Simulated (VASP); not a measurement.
# MnSi (a cell with a defect) in VASP: single point with LDA

Aim: the single point of MnSi (a cell with a defect) with LDA.

Everything below comes from runs of VASP 6.6.1. Logs are shortened: lines on timing, memory, paths and dates and some standing lists are left out, and cuts for length are marked.

## Step 1: The cell of the first run

The cell holds a defect, 4 atoms: a = 3.071 Å, b = 5.969 Å, c = 3.020 Å, α = 90.26°, β = 90.28°, γ = 76.04°.

## Step 2: Single point, LDA

File INCAR:

```
PREC     = Accurate       # precision mode
ENCUT    = 400            # plane-wave cutoff, eV
EDIFF    = 1E-6           # SCF threshold, eV
ISMEAR   = -1             # smearing method
SIGMA    = 0.1            # smearing width, eV
LREAL    = F              # projectors in reciprocal space
LASPH    = T              # aspherical terms in the spheres
NELM     = 120            # most SCF steps
ALGO     = Normal         # electronic algorithm
ISIF     = 2              # what is computed and relaxed
LWAVE    = F              # write WAVECAR
LCHARG   = T              # write CHGCAR
GGA      = CA             # functional
LELF     = T              # ELF
LVHAR    = T            
NBANDS   = 25             # bands
GGA_COMPAT= F
```

File KPOINTS:

```
Automatic mesh
0
Gamma
  6 3 6
  0 0 0.5
```

File POSCAR:

```
MnSi
1.0
    3.0705030000      0.0252960000      0.0074760000
    1.4872580000     -5.7805520000      0.0136930000
   -0.0074000000      0.0051930000     -3.0195890000
Si Mn
2 2
Direct
    0.2185400000      0.5951500000      0.0010940000
    0.7634050000      0.4417860000      0.9834130000
    0.3805000000      0.2725660000      0.4893870000
    0.6630450000      0.6994830000      0.5062200000
```

Potentials or basis: VASP PAW LDA potentials, release 64 (Si, Mn_pv).

Command:

```
$ cat potpaw_LDA.64/Si/POTCAR potpaw_LDA.64/Mn_pv/POTCAR > POTCAR
$ mpirun -np 1 vasp_std > vasp.out
```

OUTCAR:

```text
PREC = Accurate
   ENCUT = 400
   EDIFF = 1E-6
   ISMEAR = -1
   LREAL = F
   LASPH = T
   NELM = 120
   ISIF = 2
   GGA = CA

 ion  position               nearest neighbor table
   1  0.219  0.595  0.001-   2 1.70   2 1.85   4 2.22   4 2.23   4 2.24   4 2.26   3 2.38   3 2.42

   2  0.763  0.442  0.983-   1 1.70   1 1.85   4 2.08   4 2.17   3 2.27   3 2.31   3 2.43   3 2.45

   3  0.380  0.273  0.489-   2 2.27   2 2.31   1 2.38   1 2.42   2 2.43   2 2.45   4 2.88   4 2.94

   4  0.663  0.699  0.506-   2 2.08   2 2.17   1 2.22   1 2.23   1 2.24   1 2.26   3 2.88   3 2.94

  LATTYP: Found a triclinic cell.
 ALAT       =     3.0706162983
 B/A-ratio  =     2.4296545966
 C/A-ratio  =     0.9833864734
 COS(alpha) =     0.0003532634
 COS(beta)  =     0.0048710752
 COS(gamma) =     0.6301981767

  Lattice vectors:

 A1 = (   3.0705030000,   0.0252960000,   0.0074760000)
 A2 = (   4.6537480000,   5.8311440000,   0.0012590000)
 A3 = (   0.0074000000,  -0.0051930000,   3.0195890000)

Analysis of symmetry for initial positions (statically):
=====================================================================
 Subroutine PRICEL returns:
 Original cell was already a primitive cell.

 Routine SETGRP: Setting up the symmetry group for a
 triclinic supercell.

 Subroutine GETGRP returns: Found  1 space group operations
 (whereof  1 operations were pure point group operations)
 out of a pool of  2 trial point group operations.

The static configuration has the point symmetry C_1 .

Analysis of symmetry for dynamics (positions and initial velocities):
=====================================================================
 Subroutine PRICEL returns:
 Original cell was already a primitive cell.

 Routine SETGRP: Setting up the symmetry group for a
 triclinic supercell.

 Subroutine GETGRP returns: Found  1 space group operations
 (whereof  1 operations were pure point group operations)
 out of a pool of  2 trial point group operations.

The dynamic configuration has the point symmetry C_1 .

 Subroutine INISYM returns: Found  1 space group operations
 (whereof  1 operations are pure point group operations),
 and found     1 'primitive' translations

----------------------------------------------------------------------------------------

                                     Primitive cell

  volume of cell :      53.7084

  direct lattice vectors                    reciprocal lattice vectors
     3.070503000  0.025296000  0.007476000     0.324992278  0.083614580 -0.000652649
     1.487258000 -5.780552000  0.013693000     0.001422912 -0.172628475 -0.000300368
    -0.007400000  0.005193000 -3.019589000     0.000811079 -0.000575807 -0.331173876

  length of vectors
     3.070616298  5.968827798  3.019602533     0.335576824  0.172634600  0.331175369

  position of ions in fractional coordinates (direct lattice)
     0.218540000  0.595150000  0.001094000
     0.763405000  0.441786000  0.983413000
     0.380500000  0.272566000  0.489387000
     0.663045000  0.699483000  0.506220000

  ion indices of the primitive-cell ions
   primitive index   ion index
                 1           1
                 2           2
                 3           3
                 4           4

----------------------------------------------------------------------------------------

 KPOINTS: Automatic mesh

Automatic generation of k-mesh.
 Grid dimensions read from file:
 generate k-points for:    6    3    6

 Generating k-lattice:

  Cartesian coordinates                     Fractional coordinates (reciprocal lattice)
     0.054165380  0.013935763 -0.000108775     0.166666667  0.000000000  0.000000000
     0.000474304 -0.057542825 -0.000100123    -0.000000000  0.333333333 -0.000000000
     0.000135180 -0.000095968 -0.055195646     0.000000000 -0.000000000  0.166666667

  Length of vectors
     0.055929471  0.057544867  0.055195895

  Shift w.r.t. Gamma in fractional coordinates (k-lattice)
     0.000000000  0.000000000  0.500000000

 Subroutine IBZKPT returns following result:
 ===========================================

 Found     54 irreducible k-points:

 Following reciprocal coordinates:
            Coordinates               Weight
  0.000000  0.000000  0.083333      2.000000
  0.166667 -0.000000  0.083333      2.000000
  0.333333 -0.000000  0.083333      2.000000
  0.500000 -0.000000  0.083333      2.000000
 -0.333333  0.000000  0.083333      2.000000
 -0.166667  0.000000  0.083333      2.000000
[... 16 lines left out ...]
 -0.333333  0.000000  0.250000      2.000000
 -0.166667  0.000000  0.250000      2.000000
 [... further k-points ...]
   k-points           NKPTS =     54   k-points in BZ     NKDIM =     54   number of bands    NBANDS=     25
   number of dos      NEDOS =    301   number of ions     NIONS =      4
   total plane-waves  NPLWV =  16000
   dimension x,y,z NGX =    20 NGY =   40 NGZ =   20
   dimension x,y,z NGXF=    40 NGYF=   80 NGZF=   40
   ions per type =               2   2
   NGX,Y,Z   is equivalent  to a cutoff of  10.83, 11.14, 11.01 a.u.
   NGXF,Y,Z  is equivalent  to a cutoff of  21.66, 22.28, 22.02 a.u.
 SYSTEM =  unknown system
   PREC   = accura    normal or accurate (medium, high low for compatibility)
   ISTART =      0    job   : 0-new  1-cont  2-samecut
   ICHARG =      2    charge: 1-file 2-atom 10-const
   ISPIN  =      1    spin polarized calculation?
   LNONCOLLINEAR =      F non collinear calculations
   LSORBIT =      F    spin-orbit coupling
   LASPH  =      T    aspherical Exc in radial PAW
   ENCUT  =  400.0 eV  29.40 Ry    5.42 a.u.   5.01  9.73  4.92*2*pi/ulx,y,z
   NELM   =    120;   NELMIN=  2; NELMDL= -5     # of ELM steps
   EDIFF  = 0.1E-05   stopping-criterion for ELM
   LREAL  =      F    real-space projection
   EDIFFG = 0.1E-04   stopping-criterion for IOM
   NSW    =      0    number of steps for IOM
   IBRION =     -1    ionic relax: 0-MD 1-quasi-New 2-CG
   NFREE  =      0    steps in history (QN), initial steepest desc. (CG)
   ISIF   =      2    stress and relaxation
   ISYM   =      2    0-nonsym 1-usesym 2-fastsym
   POTIM  = 0.5000    time-step for ionic-motion
   TEBEG  =    0.0;   TEEND  =   0.0 temperature during run
   PSTRESS=    0.0 pullay stress
   NELECT =      34.0000    total number of electrons
   NUPDOWN=      -1.0000    fix difference up-down
   EMIN   =  10.00;   EMAX   =-10.00  energy-range for DOS
   EFERMI =   0.00;   METHOD = LEGACY
   ISMEAR =    -1;   SIGMA  =   0.10  broadening in eV -4-tet -1-fermi 0-gaus
   EFERMI_NEDOS =   21; number of points for ismear=-14 and -15
   IALGO  =     38    algorithm
   IMIX   =      4    mixing-type and parameters
     AMIX     =   0.40;   BMIX     =  1.00
     AMIX_MAG =   1.60;   BMIX_MAG =  1.00
  volume/ion in A,a.u.               =      13.43        90.61
  Fermi-wavevector in a.u.,A,eV,Ry     =   1.405682  2.656353 26.884314  1.975941
  Thomas-Fermi vector in A             =   2.528118
   LORBIT       =      0    0 simple, 1 ext, 2 COOP (PROOUT), +10 PAW based schemes
   GGA     = CA    functional components
   LHFCALC =     F    Hartree Fock is set to
   AEXX    =    0.0000 exact exchange contribution
   IVDW    =     0    specifies the selected vdW correction
   LEPSILON=     F    determine dielectric tensor
   LRPA    =     F    only Hartree local field effects (RPA)
 non-spin polarized calculation
  energy-cutoff  :      400.00
  volume of cell :       53.71
 maximum number of plane-waves:       986
   NGX = 11   NGY = 19   NGZ =  9

 number of electron      34.0000042 magnetization

 Free energy of the ion-electron system (eV)
  ---------------------------------------------------
  ext. energy  EPLUGINS =         0.00000000
  ---------------------------------------------------
  free energy    TOTEN  =       -23.49954751 eV

  energy without entropy =      -23.34661446  energy(sigma->0) =      -23.42308099

 E-fermi :   8.5558     XC(G=0): -11.6526

 val. band max:        8.5473635015   @ k =   0.0000   0.0000   0.0833
 cond. band min:       8.5743889048   @ k =   0.3333  -0.3333   0.4167
 fundamental gap:      0.0270254032
 Fermi energy:         8.5558159658

 k-point     1 :       0.0000    0.0000    0.0833
  band No.  band energies     occupation
      1     -39.0015      2.00000
      2     -38.9150      2.00000
      3     -38.8383      2.00000
      4     -38.7340      2.00000
      5     -38.6896      2.00000
      6     -38.6317      2.00000
[... 17 lines left out ...]
     24      14.9355      0.00000
     25      15.3359      0.00000

 k-point     2 :       0.1667   -0.0000    0.0833
  band No.  band energies     occupation
      1     -39.0004      2.00000
      2     -38.9312      2.00000
      3     -38.8326      2.00000
      4     -38.7403      2.00000
      5     -38.6987      2.00000
      6     -38.6308      2.00000
[... 17 lines left out ...]
     24      15.0497      0.00000
     25      16.0365      0.00000

 k-point     3 :       0.3333   -0.0000    0.0833
  band No.  band energies     occupation
      1     -38.9981      2.00000
      2     -38.9619      2.00000
      3     -38.8215      2.00000
      4     -38.7569      2.00000
      5     -38.7129      2.00000
      6     -38.6287      2.00000
[... 17 lines left out ...]
     24      15.4391      0.00000
     25      15.9459      0.00000

 k-point     4 :       0.5000   -0.0000    0.0833
  band No.  band energies     occupation
      1     -38.9970      2.00000
      2     -38.9771      2.00000
      3     -38.8160      2.00000
      4     -38.7667      2.00000
      5     -38.7187      2.00000
      6     -38.6278      2.00000
[... 17 lines left out ...]
     24      14.2478      0.00000
     25      16.1932      0.00000
[... 477 lines left out ...]
 k-point    22 :       0.5000   -0.0000    0.2500
  band No.  band energies     occupation
      1     -39.0298      2.00000
      2     -38.9724      2.00000
      3     -38.8131      2.00000
      4     -38.7630      2.00000
      5     -38.7163      2.00000
      6     -38.6551      2.00000
[... 17 lines left out ...]
     24      13.8491      0.00000
     25      16.0605      0.00000

 k-point    23 :      -0.3333    0.0000    0.2500
  band No.  band energies     occupation
      1     -39.0314      2.00000
      2     -38.9579      2.00000
      3     -38.8186      2.00000
      4     -38.7538      2.00000
      5     -38.7105      2.00000
      6     -38.6564      2.00000
[... 17 lines left out ...]
     24      14.3982      0.00000
     25      15.8659      0.00000

 k-point    24 :      -0.1667    0.0000    0.2500
  band No.  band energies     occupation
      1     -39.0349      2.00000
      2     -38.9279      2.00000
      3     -38.8293      2.00000
      4     -38.7378      2.00000
      5     -38.6963      2.00000
      6     -38.6589      2.00000
[... 17 lines left out ...]
     24      14.7048      0.00000
     25      15.7401      0.00000

 [... further k-points ...]

------------------------ aborting loop because EDIFF is reached ----------------------------------------

  FORCE on cell =-STRESS in cart. coord.  units (eV):
  Direction    XX          YY          ZZ          XY          YZ          ZX
  --------------------------------------------------------------------------------------
  -------------------------------------------------------------------------------------
  Total       41.2370003      9.7112939      4.2523887      5.5447770     -0.1886549      0.1481530
  in kB     1230.1421863    289.6978977    126.8531345    165.4064087     -5.6277690      4.4195577
  external PRESSURE =     548.8977395 kB  Pullay stress =       0.0000000 kB

 VOLUME and BASIS-vectors are now :
 -----------------------------------------------------------------------------
  energy-cutoff  :      400.00
  volume of cell :       53.71
      direct lattice vectors                 reciprocal lattice vectors
     3.070503000  0.025296000  0.007476000     0.324992278  0.083614580 -0.000652649
     1.487258000 -5.780552000  0.013693000     0.001422912 -0.172628475 -0.000300368
    -0.007400000  0.005193000 -3.019589000     0.000811079 -0.000575807 -0.331173876

 POSITION                                       TOTAL-FORCE (eV/Angst)
 -----------------------------------------------------------------------------------
      1.55616     -3.43476      0.00648        -6.969731    -14.799449     -0.840625
      2.99381     -2.52935     -2.95775         7.579249     19.214891     -0.054200
      1.57008     -1.56342     -1.47117        -0.797780     -1.638995      0.142976
      3.07245     -4.02400     -1.51404         0.188262     -2.776447      0.751850
 -----------------------------------------------------------------------------------
    total drift:                                0.001146      0.001856     -0.001106

  FREE ENERGIE OF THE ION-ELECTRON SYSTEM (eV)
  ---------------------------------------------------
  free  energy   TOTEN  =       -23.4995475098 eV

  energy  without entropy=      -23.3466144615  energy(sigma->0) =      -23.42308099
```

Wall time 28 s (1 thread of Intel Xeon 6975P-C (Granite Rapids), shared host); peak memory 0.15 GiB.

Results:

```yaml
Free_energy: -23.4995 eV
Pressure: 54.9 GPa
Largest_force: 20.656 eV/Å
Band_gap_on_the_k_mesh: zero (band 17 reaches 8.78 eV, above the bottom of band 18 at 8.55 eV)
```

Forces on the atoms (eV/Å):
```
Si   -6.970 -14.799  -0.841
Si    7.579  19.215  -0.054
Mn   -0.798  -1.639   0.143
Mn    0.188  -2.776   0.752
```

Levels at points of the mesh, in eV from the Fermi level:
```tsv
k point	band 14	band 15	band 16	band 17	band 18	band 19	band 20	band 21
(0.00, 0.00, 0.08)	-1.40	-1.21	-0.45	-0.20	-0.01	0.83	1.16	2.45
```

Caveat: the k points lie up to 0.36 Å⁻¹ apart. Spin polarisation is off, so any magnetic state and its effect on volume and gap are missing.
